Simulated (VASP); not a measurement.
# CaLa3 (Pm-3m) in VASP: single point with PBE

Aim: the single point of CaLa3 with PBE.

Program: VASP 6.6.1. These are calculated values, not measurements. Logs are shortened: lines on timing, memory, paths and dates and some standing lists are left out, and cuts for length are marked.

### Step 1. The cell of the first run

Symmetry: Pm-3m, No. 221, cubic system. The conventional cell has a = 5.223 Å, b = 5.223 Å, c = 5.223 Å, α = 90.00°, β = 90.00°, γ = 90.00°. Ca (site symmetry m-3m) has 12 La at 3.69 Å within 4.9 Å. Within 4.9 Å of La (site symmetry 4/mmm) lie 4 Ca at 3.69 Å and 8 La at 3.69 Å.

### Step 2. Single point, PBE (35.62 Å³/atom)

Contents of INCAR:

```
  PREC = Accurate
  ENCUT = 530
  EDIFF = 1E-6
  ISMEAR = 0
  SIGMA = 0.1
  LREAL = F
  LASPH = T
  NELM = 300
  ALGO = All
  ISIF = 2
  LWAVE = F
  LCHARG = T
  GGA = PE
  LVHAR = T
  NBANDS = 30
  GGA_COMPAT = F
  LMAXMIX = 6
  ISEARCH = 1
  KPAR = 4
```

Contents of KPOINTS:

```
Automatic mesh
0
Gamma
  10 10 10
```

Contents of POSCAR:

```
CaLa3
1.0
    5.2230605091      0.0000000000      0.0000000000
    0.0000000000      5.2230605091      0.0000000000
    0.0000000000      0.0000000000      5.2230605091
Ca La
1 3
Direct
    0.0000000000      0.0000000000      0.0000000000
    0.0000000000      0.5000000000      0.5000000000
    0.5000000000      0.0000000000      0.5000000000
    0.5000000000      0.5000000000      0.0000000000
```

Potentials or basis: VASP PAW PBE potentials, release 64 (Ca_sv, La).

On the command line:

```sh
cat potpaw_PBE.64/Ca_sv/POTCAR potpaw_PBE.64/La/POTCAR > POTCAR
mpirun -np 4 vasp_std > vasp.out
```

OUTCAR:

```text
PREC = Accurate
   ENCUT = 530
   EDIFF = 1E-6
   ISMEAR = 0
   LREAL = F
   LASPH = T
   NELM = 300
   ISIF = 2
   GGA = PE

 ion  position               nearest neighbor table
   1  0.000  0.000  0.000-
   2  0.000  0.500  0.500-
   3  0.500  0.000  0.500-
   4  0.500  0.500  0.000-

  LATTYP: Found a simple cubic cell.
 ALAT       =     5.2230605091

  Lattice vectors:

 A1 = (   5.2230605091,   0.0000000000,   0.0000000000)
 A2 = (   0.0000000000,   5.2230605091,   0.0000000000)
 A3 = (   0.0000000000,   0.0000000000,   5.2230605091)

Analysis of symmetry for initial positions (statically):
=====================================================================
 Subroutine PRICEL returns:
 Original cell was already a primitive cell.

 Routine SETGRP: Setting up the symmetry group for a
 simple cubic supercell.

 Subroutine GETGRP returns: Found 48 space group operations
 (whereof 48 operations were pure point group operations)
 out of a pool of 48 trial point group operations.

The static configuration has the point symmetry O_h .

Analysis of symmetry for dynamics (positions and initial velocities):
=====================================================================
 Subroutine PRICEL returns:
 Original cell was already a primitive cell.

 Routine SETGRP: Setting up the symmetry group for a
 simple cubic supercell.

 Subroutine GETGRP returns: Found 48 space group operations
 (whereof 48 operations were pure point group operations)
 out of a pool of 48 trial point group operations.

The dynamic configuration has the point symmetry O_h .

 Subroutine INISYM returns: Found 48 space group operations
 (whereof 48 operations are pure point group operations),
 and found     1 'primitive' translations

----------------------------------------------------------------------------------------

                                     Primitive cell

  volume of cell :     142.4870

  direct lattice vectors                    reciprocal lattice vectors
     5.223060509  0.000000000  0.000000000     0.191458628  0.000000000  0.000000000
     0.000000000  5.223060509  0.000000000     0.000000000  0.191458628  0.000000000
     0.000000000  0.000000000  5.223060509     0.000000000  0.000000000  0.191458628

  length of vectors
     5.223060509  5.223060509  5.223060509     0.191458628  0.191458628  0.191458628

  position of ions in fractional coordinates (direct lattice)
     0.000000000  0.000000000  0.000000000
     0.000000000  0.500000000  0.500000000
     0.500000000  0.000000000  0.500000000
     0.500000000  0.500000000  0.000000000

  ion indices of the primitive-cell ions
   primitive index   ion index
                 1           1
                 2           2
                 3           3
                 4           4

----------------------------------------------------------------------------------------

 KPOINTS: Automatic mesh

Automatic generation of k-mesh.
 Grid dimensions read from file:
 generate k-points for:   10   10   10

 Generating k-lattice:

  Cartesian coordinates                     Fractional coordinates (reciprocal lattice)
     0.019145863  0.000000000  0.000000000     0.100000000  0.000000000  0.000000000
     0.000000000  0.019145863  0.000000000     0.000000000  0.100000000  0.000000000
     0.000000000  0.000000000  0.019145863     0.000000000  0.000000000  0.100000000

  Length of vectors
     0.019145863  0.019145863  0.019145863

  Shift w.r.t. Gamma in fractional coordinates (k-lattice)
     0.000000000  0.000000000  0.000000000

 Subroutine IBZKPT returns following result:
 ===========================================

 Found     56 irreducible k-points:

 Following reciprocal coordinates:
            Coordinates               Weight
  0.000000  0.000000  0.000000      1.000000
  0.100000  0.000000  0.000000      6.000000
  0.200000  0.000000  0.000000      6.000000
  0.300000  0.000000  0.000000      6.000000
  0.400000  0.000000  0.000000      6.000000
  0.500000  0.000000  0.000000      3.000000
[... 16 lines left out ...]
  0.200000  0.100000  0.100000     24.000000
  0.300000  0.100000  0.100000     24.000000
 [... further k-points ...]
   k-points           NKPTS =     56   k-points in BZ     NKDIM =     56   number of bands    NBANDS=     30
   number of dos      NEDOS =    301   number of ions     NIONS =      4
   total plane-waves  NPLWV =  64000
   dimension x,y,z NGX =    40 NGY =   40 NGZ =   40
   dimension x,y,z NGXF=    80 NGYF=   80 NGZF=   80
   ions per type =               1   3
   NGX,Y,Z   is equivalent  to a cutoff of  12.73, 12.73, 12.73 a.u.
   NGXF,Y,Z  is equivalent  to a cutoff of  25.46, 25.46, 25.46 a.u.
 SYSTEM =  unknown system
   PREC   = accura    normal or accurate (medium, high low for compatibility)
   ISTART =      0    job   : 0-new  1-cont  2-samecut
   ICHARG =      2    charge: 1-file 2-atom 10-const
   ISPIN  =      1    spin polarized calculation?
   LNONCOLLINEAR =      F non collinear calculations
   LSORBIT =      F    spin-orbit coupling
   LASPH  =      T    aspherical Exc in radial PAW
   ENCUT  =  530.0 eV  38.95 Ry    6.24 a.u.   9.80  9.80  9.80*2*pi/ulx,y,z
   NELM   =    300;   NELMIN=  2; NELMDL= -5     # of ELM steps
   EDIFF  = 0.1E-05   stopping-criterion for ELM
   LREAL  =      F    real-space projection
   EDIFFG = 0.1E-04   stopping-criterion for IOM
   NSW    =      0    number of steps for IOM
   IBRION =     -1    ionic relax: 0-MD 1-quasi-New 2-CG
   NFREE  =      0    steps in history (QN), initial steepest desc. (CG)
   ISIF   =      2    stress and relaxation
   ISYM   =      2    0-nonsym 1-usesym 2-fastsym
   POTIM  = 0.5000    time-step for ionic-motion
   TEBEG  =    0.0;   TEEND  =   0.0 temperature during run
   PSTRESS=    0.0 pullay stress
   NELECT =      43.0000    total number of electrons
   NUPDOWN=      -1.0000    fix difference up-down
   EMIN   =  10.00;   EMAX   =-10.00  energy-range for DOS
   EFERMI =   0.00;   METHOD = LEGACY
   ISMEAR =     0;   SIGMA  =   0.10  broadening in eV -4-tet -1-fermi 0-gaus
   EFERMI_NEDOS =   21; number of points for ismear=-14 and -15
   IALGO  =     58    algorithm
   IMIX   =      4    mixing-type and parameters
     AMIX     =   0.40;   BMIX     =  1.00
     AMIX_MAG =   1.60;   BMIX_MAG =  1.00
  volume/ion in A,a.u.               =      35.62       240.39
  Fermi-wavevector in a.u.,A,eV,Ry     =   1.098093  2.075096 16.406027  1.205809
  Thomas-Fermi vector in A             =   2.234465
   LORBIT       =      0    0 simple, 1 ext, 2 COOP (PROOUT), +10 PAW based schemes
   GGA     = PE    functional components
   LHFCALC =     F    Hartree Fock is set to
   AEXX    =    0.0000 exact exchange contribution
   IVDW    =     0    specifies the selected vdW correction
   LEPSILON=     F    determine dielectric tensor
   LRPA    =     F    only Hartree local field effects (RPA)
 non-spin polarized calculation
 Gauss-broadening in eV      SIGMA  =   0.10
  energy-cutoff  :      530.00
  volume of cell :      142.49
 maximum number of plane-waves:      3975
 NGX is ok and might be reduce to    40

 number of electron      43.0000008 magnetization

 Free energy of the ion-electron system (eV)
  ---------------------------------------------------
  ext. energy  EPLUGINS =         0.00000000
  ---------------------------------------------------
  free energy    TOTEN  =       -16.29132790 eV

  energy without entropy =      -16.26193250  energy(sigma->0) =      -16.27663020

 E-fermi :   6.7653     XC(G=0):  -9.3804

 val. band max:        6.7559304109   @ k =   0.5000   0.2000   0.1000
 cond. band min:       6.7700615267   @ k =   0.3000   0.3000   0.1000
 fundamental gap:      0.0141311158
 Fermi energy:         6.7653394052

 k-point     1 :       0.0000    0.0000    0.0000
  band No.  band energies     occupation
      1     -34.1850      2.00000
      2     -26.0204      2.00000
      3     -25.7925      2.00000
      4     -25.7925      2.00000
      5     -15.2366      2.00000
      6     -15.2366      2.00000
[... 22 lines left out ...]
     29       8.6489      0.00000
     30       8.6633      0.00000

 k-point     2 :       0.1000    0.0000    0.0000
  band No.  band energies     occupation
      1     -34.1850      2.00000
      2     -26.0155      2.00000
      3     -25.7976      2.00000
      4     -25.7925      2.00000
      5     -15.2364      2.00000
      6     -15.2364      2.00000
[... 22 lines left out ...]
     29       8.6501      0.00000
     30       8.6697      0.00000

 k-point     3 :       0.2000    0.0000    0.0000
  band No.  band energies     occupation
      1     -34.1850      2.00000
      2     -26.0017      2.00000
      3     -25.8120      2.00000
      4     -25.7923      2.00000
      5     -15.2358      2.00000
      6     -15.2358      2.00000
[... 22 lines left out ...]
     29       8.6376      0.00000
     30       8.6726      0.00000

 k-point     4 :       0.3000    0.0000    0.0000
  band No.  band energies     occupation
      1     -34.1849      2.00000
      2     -25.9810      2.00000
      3     -25.8335      2.00000
      4     -25.7920      2.00000
      5     -15.2350      2.00000
      6     -15.2350      2.00000
[... 22 lines left out ...]
     29       8.6075      0.00000
     30       8.6188      0.00000

 k-point     5 :       0.4000    0.0000    0.0000
  band No.  band energies     occupation
      1     -34.1849      2.00000
      2     -25.9581      2.00000
      3     -25.8569      2.00000
      4     -25.7918      2.00000
      5     -15.2344      2.00000
      6     -15.2344      2.00000
[... 22 lines left out ...]
     29       8.4949      0.00000
     30       8.5851      0.00000
[... 526 lines left out ...]
     29       8.4975      0.00000
     30       8.5478      0.00000

 k-point    22 :       0.1000    0.1000    0.1000
  band No.  band energies     occupation
      1     -34.1850      2.00000
      2     -26.0062      2.00000
      3     -25.7998      2.00000
      4     -25.7998      2.00000
      5     -15.2365      2.00000
      6     -15.2365      2.00000
[... 22 lines left out ...]
     29       8.6386      0.00000
     30       8.6674      0.00000

 k-point    23 :       0.2000    0.1000    0.1000
  band No.  band energies     occupation
      1     -34.1849      2.00000
      2     -25.9929      2.00000
      3     -25.8136      2.00000
      4     -25.7996      2.00000
      5     -15.2365      2.00000
      6     -15.2361      2.00000
[... 22 lines left out ...]
     29       8.6329      0.00000
     30       8.6055      0.00000

 k-point    24 :       0.3000    0.1000    0.1000
  band No.  band energies     occupation
      1     -34.1849      2.00000
      2     -25.9728      2.00000
      3     -25.8342      2.00000
      4     -25.7993      2.00000
      5     -15.2359      2.00000
      6     -15.2355      2.00000
[... 22 lines left out ...]
     29       8.5755      0.00000
     30       8.6597      0.00000

 [... further k-points ...]
[... 5 lines left out ...]
  --------------------------------------------------------------------------------------
  -------------------------------------------------------------------------------------
  Total        1.5204799      1.5204799      1.5204799      0.0000000     -0.0000000     -0.0000000
  in kB       17.0968495     17.0968495     17.0968495      0.0000000     -0.0000000     -0.0000000
  external PRESSURE =      17.0968495 kB  Pullay stress =       0.0000000 kB

 VOLUME and BASIS-vectors are now :
 -----------------------------------------------------------------------------
  energy-cutoff  :      530.00
  volume of cell :      142.49
      direct lattice vectors                 reciprocal lattice vectors
     5.223060509  0.000000000  0.000000000     0.191458628  0.000000000  0.000000000
     0.000000000  5.223060509  0.000000000     0.000000000  0.191458628  0.000000000
     0.000000000  0.000000000  5.223060509     0.000000000  0.000000000  0.191458628

 POSITION                                       TOTAL-FORCE (eV/Angst)
 -----------------------------------------------------------------------------------
      0.00000      0.00000      0.00000         0.000000      0.000000      0.000000
      0.00000      2.61153      2.61153         0.000000      0.000000      0.000000
      2.61153      0.00000      2.61153         0.000000      0.000000      0.000000
      2.61153      2.61153      0.00000         0.000000      0.000000      0.000000
 -----------------------------------------------------------------------------------
    total drift:                                0.000000     -0.000000     -0.000000

  FREE ENERGIE OF THE ION-ELECTRON SYSTEM (eV)
  ---------------------------------------------------
  free  energy   TOTEN  =       -16.2913278987 eV

  energy  without entropy=      -16.2619332278  energy(sigma->0) =      -16.27663056
```

Wall time 70 s (4 MPI ranks of Intel Xeon 6975P-C (Granite Rapids), shared host); peak memory 0.62 GiB.

Results:

| Item | Value |
| --- | --- |
| Free energy | -16.2913 eV |
| Pressure | 1.7 GPa |
| Band gap on the k mesh | zero (an odd number of electrons rules out a gap without spin polarisation) |

Caveat: spin-orbit coupling is left out, which moves the levels of the heavy elements.
